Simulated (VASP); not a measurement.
Here is a VASP 6.6.1 calculation.

The input INCAR:

```
  ALGO = Normal
  EDIFF = 1E-6
  ENCUT = 500
  GGA = PE
  GGA_COMPAT = False
  ISIF = 2
  ISMEAR = 1
  LASPH = True
  LCHARG = False
  LREAL = False
  LWAVE = False
  NBANDS = 12
  NELM = 120
  PREC = Accurate
  SIGMA = 0.1
```

KPOINTS

```
k-points
0
Gamma
  16 16 16
```

Contents of POSCAR:

```
Nb
1.0
   -1.6541622368      1.6541622368      1.6541622368
    1.6541622368     -1.6541622368      1.6541622368
    1.6541622368      1.6541622368     -1.6541622368
Nb
1
Direct
    0.0000000000      0.0000000000      0.0000000000
```

Potentials or basis: VASP PAW PBE potentials, release 64 (Nb_sv).

Launch:

```console
$ cat potpaw_PBE.64/Nb_sv/POTCAR > POTCAR
$ mpirun -np 1 vasp_std > vasp.out
```

Problem. Estimate the pressure.

Solution. -0.4 GPa.

Problem. Estimate the band gap on the k mesh.

Solution. Zero (an odd number of electrons rules out a gap without spin polarisation).

Run time: the PBE single point behind this took 21 s on one MPI rank of Intel Xeon 8481C. The host was shared with other jobs, which can slow a run.
